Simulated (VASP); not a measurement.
# TiN (Fm-3m) in VASP: single point with LDA

Aim: the single point of TiN with LDA.

All numbers are computed with VASP 6.6.1; they aren't measurements. Logs are shortened: lines on timing, memory, paths and dates and some standing lists are left out, and cuts for length are marked.

## (1) The cell of the first run

It takes space group Fm-3m (No. 225, cubic). The conventional cell has a = 4.173 Å, b = 4.173 Å, c = 4.173 Å, α = 90.00°, β = 90.00°, γ = 90.00°. Within 2.8 Å of Ti (site symmetry m-3m) lie 6 N at 2.09 Å. N (site symmetry m-3m) has 6 Ti at 2.09 Å within 2.8 Å.

## (2) Single point, LDA

INCAR

```
SYSTEM = TiN
ALGO = Normal
EDIFF = 1E-6
ENCUT = 1330
GGA_COMPAT = .False.
ISIF = 2
ISMEAR = 0
LASPH = .True.
LCHARG = .False.
LREAL = .False.
LWAVE = .False.
NBANDS = 16
NELM = 120
PREC = Accurate
SIGMA = 0.1
```

KPOINTS

```
k-points
0
Gamma
  8 8 8
  0 0 0
```

POSCAR

```
TiN
1.0
    0.0000000000      2.0864398362      2.0864398362
    2.0864398362      0.0000000000      2.0864398362
    2.0864398362      2.0864398362      0.0000000000
Ti N
1 1
Direct
    0.0000000000      0.0000000000      0.0000000000
    0.5000000000      0.5000000000      0.5000000000
```

Potentials or basis: VASP PAW LDA potentials, release 64 (Ti_sv, N_h).

On the command line:

```
cat potpaw_LDA.64/Ti_sv/POTCAR potpaw_LDA.64/N_h/POTCAR > POTCAR
mpirun -np 1 vasp_std > vasp.out
```

OUTCAR:

```text
SYSTEM = TiN
   EDIFF = 1E-6
   ENCUT = 1330
   ISIF = 2
   ISMEAR = 0
   LASPH = .True.
   LREAL = .False.
   NELM = 120
   PREC = Accurate

 ion  position               nearest neighbor table
   1  0.000  0.000  0.000-   2 2.09   2 2.09   2 2.09   2 2.09   2 2.09   2 2.09
   2  0.500  0.500  0.500-   1 2.09   1 2.09   1 2.09   1 2.09   1 2.09   1 2.09

  LATTYP: Found a face centered cubic cell.
 ALAT       =     4.1728796724

  Lattice vectors:

 A1 = (   0.0000000000,   2.0864398362,   2.0864398362)
 A2 = (   2.0864398362,   0.0000000000,   2.0864398362)
 A3 = (   2.0864398362,   2.0864398362,   0.0000000000)

Analysis of symmetry for initial positions (statically):
=====================================================================
 Subroutine PRICEL returns:
 Original cell was already a primitive cell.

 Routine SETGRP: Setting up the symmetry group for a
 face centered cubic supercell.

 Subroutine GETGRP returns: Found 48 space group operations
 (whereof 48 operations were pure point group operations)
 out of a pool of 48 trial point group operations.

The static configuration has the point symmetry O_h .

Analysis of symmetry for dynamics (positions and initial velocities):
=====================================================================
 Subroutine PRICEL returns:
 Original cell was already a primitive cell.

 Routine SETGRP: Setting up the symmetry group for a
 face centered cubic supercell.

 Subroutine GETGRP returns: Found 48 space group operations
 (whereof 48 operations were pure point group operations)
 out of a pool of 48 trial point group operations.

The dynamic configuration has the point symmetry O_h .

 Subroutine INISYM returns: Found 48 space group operations
 (whereof 48 operations are pure point group operations),
 and found     1 'primitive' translations

----------------------------------------------------------------------------------------

                                     Primitive cell

  volume of cell :      18.1655

  direct lattice vectors                    reciprocal lattice vectors
     0.000000000  2.086439836  2.086439836    -0.239642664  0.239642664  0.239642664
     2.086439836  0.000000000  2.086439836     0.239642664 -0.239642664  0.239642664
     2.086439836  2.086439836  0.000000000     0.239642664  0.239642664 -0.239642664

  length of vectors
     2.950671513  2.950671513  2.950671513     0.415073269  0.415073269  0.415073269

  position of ions in fractional coordinates (direct lattice)
     0.000000000  0.000000000  0.000000000
     0.500000000  0.500000000  0.500000000

  ion indices of the primitive-cell ions
   primitive index   ion index
                 1           1
                 2           2

----------------------------------------------------------------------------------------

 KPOINTS: k-points

Automatic generation of k-mesh.
 Grid dimensions read from file:
 generate k-points for:    8    8    8

 Generating k-lattice:

  Cartesian coordinates                     Fractional coordinates (reciprocal lattice)
    -0.029955333  0.029955333  0.029955333     0.125000000  0.000000000  0.000000000
     0.029955333 -0.029955333  0.029955333     0.000000000  0.125000000  0.000000000
     0.029955333  0.029955333 -0.029955333     0.000000000  0.000000000  0.125000000

  Length of vectors
     0.051884159  0.051884159  0.051884159

  Shift w.r.t. Gamma in fractional coordinates (k-lattice)
     0.000000000  0.000000000  0.000000000

 Subroutine IBZKPT returns following result:
 ===========================================

 Found     29 irreducible k-points:

 Following reciprocal coordinates:
            Coordinates               Weight
  0.000000  0.000000  0.000000      1.000000
  0.125000  0.000000  0.000000      8.000000
  0.250000  0.000000  0.000000      8.000000
  0.375000  0.000000  0.000000      8.000000
  0.500000  0.000000  0.000000      4.000000
  0.125000  0.125000  0.000000      6.000000
[... 16 lines left out ...]
  0.500000  0.250000  0.125000     48.000000
 -0.375000  0.250000  0.125000     24.000000
 [... further k-points ...]
   k-points           NKPTS =     29   k-points in BZ     NKDIM =     29   number of bands    NBANDS=     16
   number of dos      NEDOS =    301   number of ions     NIONS =      2
   total plane-waves  NPLWV =  46656
   dimension x,y,z NGX =    36 NGY =   36 NGZ =   36
   dimension x,y,z NGXF=    72 NGYF=   72 NGZF=   72
   ions per type =               1   1
   NGX,Y,Z   is equivalent  to a cutoff of  20.28, 20.28, 20.28 a.u.
   NGXF,Y,Z  is equivalent  to a cutoff of  40.57, 40.57, 40.57 a.u.
 SYSTEM =  TiN
   PREC   = accura    normal or accurate (medium, high low for compatibility)
   ISTART =      0    job   : 0-new  1-cont  2-samecut
   ICHARG =      2    charge: 1-file 2-atom 10-const
   ISPIN  =      1    spin polarized calculation?
   LNONCOLLINEAR =      F non collinear calculations
   LSORBIT =      F    spin-orbit coupling
   LASPH  =      T    aspherical Exc in radial PAW
   ENCUT  = 1330.0 eV  97.75 Ry    9.89 a.u.   8.77  8.77  8.77*2*pi/ulx,y,z
   NELM   =    120;   NELMIN=  2; NELMDL= -5     # of ELM steps
   EDIFF  = 0.1E-05   stopping-criterion for ELM
   LREAL  =      F    real-space projection
   EDIFFG = 0.1E-04   stopping-criterion for IOM
   NSW    =      0    number of steps for IOM
   IBRION =     -1    ionic relax: 0-MD 1-quasi-New 2-CG
   NFREE  =      0    steps in history (QN), initial steepest desc. (CG)
   ISIF   =      2    stress and relaxation
   ISYM   =      2    0-nonsym 1-usesym 2-fastsym
   POTIM  = 0.5000    time-step for ionic-motion
   TEBEG  =    0.0;   TEEND  =   0.0 temperature during run
   PSTRESS=    0.0 pullay stress
   NELECT =      17.0000    total number of electrons
   NUPDOWN=      -1.0000    fix difference up-down
   EMIN   =  10.00;   EMAX   =-10.00  energy-range for DOS
   EFERMI =   0.00;   METHOD = LEGACY
   ISMEAR =     0;   SIGMA  =   0.10  broadening in eV -4-tet -1-fermi 0-gaus
   EFERMI_NEDOS =   21; number of points for ismear=-14 and -15
   IALGO  =     38    algorithm
   IMIX   =      4    mixing-type and parameters
     AMIX     =   0.40;   BMIX     =  1.00
     AMIX_MAG =   1.60;   BMIX_MAG =  1.00
  volume/ion in A,a.u.               =       9.08        61.29
  Fermi-wavevector in a.u.,A,eV,Ry     =   1.601309  3.026036 34.887951  2.564192
  Thomas-Fermi vector in A             =   2.698308
   LORBIT       =      0    0 simple, 1 ext, 2 COOP (PROOUT), +10 PAW based schemes
   GGA     = CA    functional components
   LHFCALC =     F    Hartree Fock is set to
   AEXX    =    0.0000 exact exchange contribution
   IVDW    =     0    specifies the selected vdW correction
   LEPSILON=     F    determine dielectric tensor
   LRPA    =     F    only Hartree local field effects (RPA)
 non-spin polarized calculation
 Gauss-broadening in eV      SIGMA  =   0.10
  energy-cutoff  :     1330.00
  volume of cell :       18.17
 maximum number of plane-waves:      2018
   NGX = 17   NGY = 17   NGZ = 17

 number of electron      17.0000000 magnetization

 Free energy of the ion-electron system (eV)
  ---------------------------------------------------
  ext. energy  EPLUGINS =         0.00000000
  ---------------------------------------------------
  free energy    TOTEN  =       -21.66596000 eV

  energy without entropy =      -21.65753414  energy(sigma->0) =      -21.66174707

 E-fermi :  12.2611     XC(G=0): -13.6606

 val. band max:       12.2542209654   @ k =   0.3750   0.1250   0.0000
 cond. band min:      12.2857487227   @ k =  -0.3750   0.3750   0.1250
 fundamental gap:      0.0315277573
 Fermi energy:        12.2610741684

 k-point     1 :       0.0000    0.0000    0.0000
  band No.  band energies     occupation
      1     -44.8206      2.00000
      2     -21.1370      2.00000
      3     -21.1370      2.00000
      4     -21.1370      2.00000
      5      -4.8888      2.00000
      6      10.1772      2.00000
[... 8 lines left out ...]
     15      25.5737      0.00000
     16      32.7164      0.00000

 k-point     2 :       0.1250    0.0000    0.0000
  band No.  band energies     occupation
      1     -44.8020      2.00000
      2     -21.2606      2.00000
      3     -21.1468      2.00000
      4     -21.1468      2.00000
      5      -4.5585      2.00000
      6       8.7474      2.00000
[... 8 lines left out ...]
     15      25.8057      0.00000
     16      32.2062      0.00000

 k-point     3 :       0.2500    0.0000    0.0000
  band No.  band energies     occupation
      1     -44.7569      2.00000
      2     -21.5493      2.00000
      3     -21.1705      2.00000
      4     -21.1705      2.00000
      5      -3.6954      2.00000
      6       6.5502      2.00000
[... 8 lines left out ...]
     15      25.5995      0.00000
     16      30.3574      0.00000

 k-point     4 :       0.3750    0.0000    0.0000
  band No.  band energies     occupation
      1     -44.7113      2.00000
      2     -21.8260      2.00000
      3     -21.1940      2.00000
      4     -21.1940      2.00000
      5      -2.6651      2.00000
      6       4.6795      2.00000
[... 8 lines left out ...]
     15      26.0115      0.00000
     16      28.1591      0.00000
[... 324 lines left out ...]
 k-point    22 :       0.3750    0.2500    0.1250
  band No.  band energies     occupation
      1     -44.7233      2.00000
      2     -21.6006      2.00000
      3     -21.3130      2.00000
      4     -21.2107      2.00000
      5      -3.3339      2.00000
      6       5.7014      2.00000
[... 8 lines left out ...]
     15      25.6810      0.00000
     16      27.9655      0.00000

 k-point    23 :       0.5000    0.2500    0.1250
  band No.  band energies     occupation
      1     -44.6868      2.00000
      2     -21.7445      2.00000
      3     -21.3846      2.00000
      4     -21.2479      2.00000
      5      -2.7759      2.00000
      6       5.1276      2.00000
[... 8 lines left out ...]
     15      25.3265      0.00000
     16      26.8369      0.00000

 k-point    24 :      -0.3750    0.2500    0.1250
  band No.  band energies     occupation
      1     -44.6715      2.00000
      2     -21.8067      2.00000
      3     -21.4028      2.00000
      4     -21.2711      2.00000
      5      -2.5333      2.00000
      6       4.8913      2.00000
[... 8 lines left out ...]
     15      25.5531      0.00000
     16      26.5739      0.00000

 [... further k-points ...]

------------------------ aborting loop because EDIFF is reached ----------------------------------------

  FORCE on cell =-STRESS in cart. coord.  units (eV):
  Direction    XX          YY          ZZ          XY          YZ          ZX
  --------------------------------------------------------------------------------------
  -------------------------------------------------------------------------------------
  Total        0.1016887      0.1016887      0.1016887     -0.0000000      0.0000000      0.0000000
  in kB        8.9688275      8.9688275      8.9688275     -0.0000000      0.0000000      0.0000000
  external PRESSURE =       8.9688275 kB  Pullay stress =       0.0000000 kB

 VOLUME and BASIS-vectors are now :
 -----------------------------------------------------------------------------
  energy-cutoff  :     1330.00
  volume of cell :       18.17
      direct lattice vectors                 reciprocal lattice vectors
     0.000000000  2.086439836  2.086439836    -0.239642664  0.239642664  0.239642664
     2.086439836  0.000000000  2.086439836     0.239642664 -0.239642664  0.239642664
     2.086439836  2.086439836  0.000000000     0.239642664  0.239642664 -0.239642664

 POSITION                                       TOTAL-FORCE (eV/Angst)
 -----------------------------------------------------------------------------------
      0.00000      0.00000      0.00000        -0.000000     -0.000000     -0.000000
      2.08644      2.08644      2.08644         0.000000      0.000000      0.000000
 -----------------------------------------------------------------------------------
    total drift:                                0.000000      0.000000      0.000000

  FREE ENERGIE OF THE ION-ELECTRON SYSTEM (eV)
  ---------------------------------------------------
  free  energy   TOTEN  =       -21.6659600002 eV

  energy  without entropy=      -21.6575341382  energy(sigma->0) =      -21.66174707
```

Wall time 32 s (1 thread of AMD EPYC 7R13 (Zen 3), shared host); peak memory 0.17 GiB.

What came out:

```
Free energy            : -21.6660 eV
Pressure               : 0.9 GPa
Band gap on the k mesh : zero (an odd number of electrons rules out a gap without spin polarisation)
```

Caveat: an odd number of electrons without spin polarisation forces a metal; a magnetic or distorted state may lie lower.

The gap in the log of VASP goes by the Fermi energy; the results here count the filled bands.